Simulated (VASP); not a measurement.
# SiF in VASP: single point with PBE+D3(BJ)

Aim: the single point of SiF with PBE+D3(BJ).

Program: VASP 6.6.1. These are calculated values, not measurements. Logs are shortened: lines on timing, memory, paths and dates and some standing lists are left out, and cuts for length are marked.

### 1 The cell of the first run

The cell holds a slab with vacuum, 4 atoms: a = 3.939 Å, b = 3.939 Å, c = 32.000 Å, α = 90.00°, β = 90.00°, γ = 120.00°.

### 2 Single point, PBE+D3(BJ)

The input, INCAR:

```
SYSTEM = SiF
ALGO = Normal
DIPOL = 0.5 0.5 0.500
EDIFF = 1E-6
ENCUT = 520
GGA = PE
GGA_COMPAT = .FALSE.
IDIPOL = 3
ISIF = 2
ISMEAR = 0
IVDW = 12
LASPH = .TRUE.
LCHARG = .TRUE.
LDIPOL = .TRUE.
LELF = .TRUE.
LREAL = .FALSE.
LVACPOTAV = .TRUE.
LVHAR = .TRUE.
LWAVE = .FALSE.
NBANDS = 19
NELM = 120
NELMDL = -8
PREC = Accurate
SIGMA = 0.02
```

The input, KPOINTS:

```
k-points
0
G
  9 9 1
  0 0 0
```

The input, POSCAR:

```
SiF
1.0
    3.9389136394      0.0000000000      0.0000000000
   -1.9694568197      3.4111992750      0.0000000000
    0.0000000000      0.0000000000     32.0000000000
Si F
2 2
Direct
    0.3333333333      0.6666666667      0.5110507894
    0.6666666667      0.3333333333      0.4889492106
    0.3333333333      0.6666666667      0.5618811529
    0.6666666667      0.3333333333      0.4381188471
```

Potentials or basis: VASP PAW PBE potentials, release 64 (Si, F).

The run is started by

```bash
$ cat potpaw_PBE.64/Si/POTCAR potpaw_PBE.64/F/POTCAR > POTCAR
$ mpirun -np 1 vasp_std > vasp.out
```

OUTCAR:

```text
SYSTEM = SiF
   EDIFF = 1E-6
   ENCUT = 520
   GGA = PE
   ISIF = 2
   ISMEAR = 0
   IVDW = 12
   LASPH = .TRUE.
   LREAL = .FALSE.
   NELM = 120
   NELMDL = -8
   PREC = Accurate
 IVDW          = 12

 ion  position               nearest neighbor table
   1  0.333  0.667  0.511-   3 1.63   2 2.38   2 2.38   2 2.38
   2  0.667  0.333  0.489-   4 1.63   1 2.38   1 2.38   1 2.38
   3  0.333  0.667  0.562-   1 1.63
   4  0.667  0.333  0.438-   2 1.63

  LATTYP: Found a hexagonal cell.
 ALAT       =     3.9389136394
 C/A-ratio  =     8.1240674281

  Lattice vectors:

 A1 = (   3.9389136394,   0.0000000000,   0.0000000000)
 A2 = (  -1.9694568197,   3.4111992750,   0.0000000000)
 A3 = (   0.0000000000,   0.0000000000,  32.0000000000)

Analysis of symmetry for initial positions (statically):
=====================================================================
 Subroutine PRICEL returns:
 Original cell was already a primitive cell.

 Routine SETGRP: Setting up the symmetry group for a
 hexagonal supercell.

 Subroutine GETGRP returns: Found 12 space group operations
 (whereof 12 operations were pure point group operations)
 out of a pool of 24 trial point group operations.

The static configuration has the point symmetry D_3d.

Analysis of symmetry for dynamics (positions and initial velocities):
=====================================================================
 Subroutine PRICEL returns:
 Original cell was already a primitive cell.

 Routine SETGRP: Setting up the symmetry group for a
 hexagonal supercell.

 Subroutine GETGRP returns: Found 12 space group operations
 (whereof 12 operations were pure point group operations)
 out of a pool of 24 trial point group operations.

The dynamic configuration has the point symmetry D_3d.

 Subroutine INISYM returns: Found 12 space group operations
 (whereof 12 operations are pure point group operations),
 and found     1 'primitive' translations

----------------------------------------------------------------------------------------

                                     Primitive cell

  volume of cell :     429.9654

  direct lattice vectors                    reciprocal lattice vectors
     3.938913639  0.000000000  0.000000000     0.253877107  0.146576016  0.000000000
    -1.969456820  3.411199275  0.000000000     0.000000000  0.293152032  0.000000000
     0.000000000  0.000000000 32.000000000     0.000000000  0.000000000  0.031250000

  length of vectors
     3.938913639  3.938913639 32.000000000     0.293152032  0.293152032  0.031250000

  position of ions in fractional coordinates (direct lattice)
     0.333333333  0.666666667  0.511050789
     0.666666667  0.333333333  0.488949211
     0.333333333  0.666666667  0.561881153
     0.666666667  0.333333333  0.438118847

  ion indices of the primitive-cell ions
   primitive index   ion index
                 1           1
                 2           2
                 3           3
                 4           4

----------------------------------------------------------------------------------------

 KPOINTS: k-points

Automatic generation of k-mesh.
 Grid dimensions read from file:
 generate k-points for:    9    9    1

 Generating k-lattice:

  Cartesian coordinates                     Fractional coordinates (reciprocal lattice)
     0.028208567  0.016286224  0.000000000     0.111111111  0.000000000  0.000000000
     0.000000000  0.032572448  0.000000000     0.000000000  0.111111111  0.000000000
     0.000000000  0.000000000  0.031250000     0.000000000  0.000000000  1.000000000

  Length of vectors
     0.032572448  0.032572448  0.031250000

  Shift w.r.t. Gamma in fractional coordinates (k-lattice)
     0.000000000  0.000000000  0.000000000

 Subroutine IBZKPT returns following result:
 ===========================================

 Found     12 irreducible k-points:

 Following reciprocal coordinates:
            Coordinates               Weight
  0.000000  0.000000  0.000000      1.000000
  0.111111 -0.000000  0.000000      6.000000
  0.222222  0.000000  0.000000      6.000000
  0.333333 -0.000000  0.000000      6.000000
  0.444444  0.000000  0.000000      6.000000
  0.111111  0.111111  0.000000      6.000000
  0.222222  0.111111  0.000000     12.000000
  0.333333  0.111111  0.000000     12.000000
  0.444444  0.111111  0.000000      6.000000
  0.222222  0.222222  0.000000      6.000000
  0.333333  0.222222  0.000000     12.000000
  0.333333  0.333333  0.000000      2.000000
   k-points           NKPTS =     12   k-points in BZ     NKDIM =     12   number of bands    NBANDS=     19
   number of dos      NEDOS =    301   number of ions     NIONS =      4
   total plane-waves  NPLWV = 216000
   dimension x,y,z NGX =    30 NGY =   30 NGZ =  240
   dimension x,y,z NGXF=    60 NGYF=   60 NGZF=  480
   ions per type =               2   2
   NGX,Y,Z   is equivalent  to a cutoff of  12.66, 12.66, 12.47 a.u.
   NGXF,Y,Z  is equivalent  to a cutoff of  25.32, 25.32, 24.94 a.u.
 SYSTEM =  SiF
   PREC   = accura    normal or accurate (medium, high low for compatibility)
   ISTART =      0    job   : 0-new  1-cont  2-samecut
   ICHARG =      2    charge: 1-file 2-atom 10-const
   ISPIN  =      1    spin polarized calculation?
   LNONCOLLINEAR =      F non collinear calculations
   LSORBIT =      F    spin-orbit coupling
   LASPH  =      T    aspherical Exc in radial PAW
   ENCUT  =  520.0 eV  38.22 Ry    6.18 a.u.   7.32  7.32 59.50*2*pi/ulx,y,z
   NELM   =    120;   NELMIN=  2; NELMDL= -8     # of ELM steps
   EDIFF  = 0.1E-05   stopping-criterion for ELM
   LREAL  =      F    real-space projection
   EDIFFG = 0.1E-04   stopping-criterion for IOM
   NSW    =      0    number of steps for IOM
   IBRION =     -1    ionic relax: 0-MD 1-quasi-New 2-CG
   NFREE  =      0    steps in history (QN), initial steepest desc. (CG)
   ISIF   =      2    stress and relaxation
   ISYM   =      2    0-nonsym 1-usesym 2-fastsym
   POTIM  = 0.5000    time-step for ionic-motion
   TEBEG  =    0.0;   TEEND  =   0.0 temperature during run
   PSTRESS=    0.0 pullay stress
   NELECT =      22.0000    total number of electrons
   NUPDOWN=      -1.0000    fix difference up-down
   EMIN   =  10.00;   EMAX   =-10.00  energy-range for DOS
   EFERMI =   0.00;   METHOD = LEGACY
   ISMEAR =     0;   SIGMA  =   0.02  broadening in eV -4-tet -1-fermi 0-gaus
   EFERMI_NEDOS =   21; number of points for ismear=-14 and -15
   IALGO  =     38    algorithm
   IMIX   =      4    mixing-type and parameters
     AMIX     =   0.40;   BMIX     =  1.00
     AMIX_MAG =   1.60;   BMIX_MAG =  1.00
  volume/ion in A,a.u.               =     107.49       725.39
  Fermi-wavevector in a.u.,A,eV,Ry     =   0.607768  1.148515  5.025748  0.369382
  Thomas-Fermi vector in A             =   1.662351
   LORBIT       =      0    0 simple, 1 ext, 2 COOP (PROOUT), +10 PAW based schemes
   GGA     = PE    functional components
   LHFCALC =     F    Hartree Fock is set to
   AEXX    =    0.0000 exact exchange contribution
   IVDW    =    12    specifies the selected vdW correction
   LEPSILON=     F    determine dielectric tensor
   LRPA    =     F    only Hartree local field effects (RPA)
 non-spin polarized calculation
 Gauss-broadening in eV      SIGMA  =   0.02
  energy-cutoff  :      520.00
  volume of cell :      429.97
 maximum number of plane-waves:     11681
 NGX is ok and might be reduce to    30
   NGX = 15   NGY = 15   NGZ =119

 number of electron      21.9999992 magnetization

 dipolmoment           0.000000      0.000000     -0.000000 electrons x Angstroem

 Free energy of the ion-electron system (eV)
  ---------------------------------------------------
  ext. energy  EPLUGINS =         0.00000000
  ---------------------------------------------------
  free energy    TOTEN  =       -21.20577794 eV

  energy without entropy =      -21.20577794  energy(sigma->0) =      -21.20577794

 E-fermi :  -4.9085     XC(G=0):  -1.6995

 val. band max:       -5.0118478619   @ k =   0.0000   0.0000   0.0000
 cond. band min:      -4.3614664078   @ k =   0.0000   0.0000   0.0000
 fundamental gap:      0.6503814540
 Fermi energy:        -4.9084982502

 k-point     1 :       0.0000    0.0000    0.0000
  band No.  band energies     occupation
      1     -29.4544      2.00000
      2     -29.4292      2.00000
      3     -15.2955      2.00000
      4     -12.2090      2.00000
      5     -10.7609      2.00000
      6     -10.1551      2.00000
[... 11 lines left out ...]
     18       1.4832      0.00000
     19       1.8111      0.00000

 k-point     2 :       0.1111   -0.0000    0.0000
  band No.  band energies     occupation
      1     -29.4513      2.00000
      2     -29.4277      2.00000
      3     -15.1854      2.00000
      4     -12.2192      2.00000
      5     -10.7911      2.00000
      6     -10.2403      2.00000
[... 11 lines left out ...]
     18       1.6442      0.00000
     19       1.9661      0.00000

 k-point     3 :       0.2222    0.0000    0.0000
  band No.  band energies     occupation
      1     -29.4437      2.00000
      2     -29.4240      2.00000
      3     -14.8654      2.00000
      4     -12.2704      2.00000
      5     -10.8719      2.00000
      6     -10.4599      2.00000
[... 11 lines left out ...]
     18       2.1249      0.00000
     19       2.4250      0.00000

 k-point     4 :       0.3333   -0.0000    0.0000
  band No.  band energies     occupation
      1     -29.4344      2.00000
      2     -29.4204      2.00000
      3     -14.3759      2.00000
      4     -12.4303      2.00000
      5     -10.9890      2.00000
      6     -10.7166      2.00000
[... 143 lines left out ...]
     18       3.0249      0.00000
     19       3.4021      0.00000

 k-point    11 :       0.3333    0.2222    0.0000
  band No.  band energies     occupation
      1     -29.4242      2.00000
      2     -29.4187      2.00000
      3     -13.5975      2.00000
      4     -12.8380      2.00000
      5     -10.9944      2.00000
      6     -10.8526      2.00000
[... 11 lines left out ...]
     18       4.0097      0.00000
     19       4.2068      0.00000

 k-point    12 :       0.3333    0.3333    0.0000
  band No.  band energies     occupation
      1     -29.4203      2.00000
      2     -29.4203      2.00000
      3     -13.1734      2.00000
      4     -13.1734      2.00000
      5     -10.8648      2.00000
      6     -10.8648      2.00000
[... 11 lines left out ...]
     18       4.7678      0.00000
     19       4.7678      0.00000

------------------------ aborting loop because EDIFF is reached ----------------------------------------

 vacuum level on the upper side and lower side of the slab       (xc-potential included)        -0.118        -0.118

 Edisp (eV)   -0.37120

 E8    (eV) :    -0.1498

  FORCE on cell =-STRESS in cart. coord.  units (eV):
  Direction    XX          YY          ZZ          XY          YZ          ZX
  --------------------------------------------------------------------------------------
  -------------------------------------------------------------------------------------
  Total      -0.09637    -0.09637     0.57285     0.00000     0.00000     0.00000
  in kB      -0.35909    -0.35909     2.13460     0.00000     0.00000     0.00000
  external pressure =        0.47 kB  Pullay stress =        0.00 kB

 VOLUME and BASIS-vectors are now :
 -----------------------------------------------------------------------------
  energy-cutoff  :      520.00
  volume of cell :      429.97
      direct lattice vectors                 reciprocal lattice vectors
     3.938913639  0.000000000  0.000000000     0.253877107  0.146576016  0.000000000
    -1.969456820  3.411199275  0.000000000     0.000000000  0.293152032  0.000000000
     0.000000000  0.000000000 32.000000000     0.000000000  0.000000000  0.031250000

 POSITION                                       TOTAL-FORCE (eV/Angst)
 -----------------------------------------------------------------------------------
     -0.00000      2.27413     16.35363        -0.000000      0.000000     -0.193948
      1.96946      1.13707     15.64637        -0.000000      0.000000      0.193948
     -0.00000      2.27413     17.98020         0.000000      0.000000      0.201855
      1.96946      1.13707     14.01980         0.000000     -0.000000     -0.201855
 -----------------------------------------------------------------------------------
    total drift:                               -0.000000      0.000000      0.000000

  FREE ENERGIE OF THE ION-ELECTRON SYSTEM (eV)
  ---------------------------------------------------
  free  energy   TOTEN  =       -21.5769824317 eV

  energy  without entropy=      -21.5769824317  energy(sigma->0) =      -21.57698243

 vacuum level on the upper side and lower side of the slab         1.477         1.477
```

Run time: 3 min. Hardware: 1 thread of Intel Xeon 8481C, shared host; peak memory 0.53 GiB.

What came out:

* Free energy: -21.5770 eV
* Largest force: 0.202 eV/Å
* Band gap on the k mesh: 0.65 eV
* Dispersion energy per atom: -0.093 eV
* Ionisation potential of the upper face: 6.49 eV

Forces in eV/Å, atoms in the order of the input:
```
Si   0.000  0.000 -0.194
Si   0.000  0.000  0.194
F    0.000  0.000  0.202
F    0.000  0.000 -0.202
```

Levels at points of the mesh, in eV from the valence-band top:
```
           k point  band 8  band 9  band 10  band 11  band 12  band 13  band 14  band 15
(0.00, 0.00, 0.00)   -5.00   -5.00     0.00     0.00     0.65     3.72     3.72     3.79
```
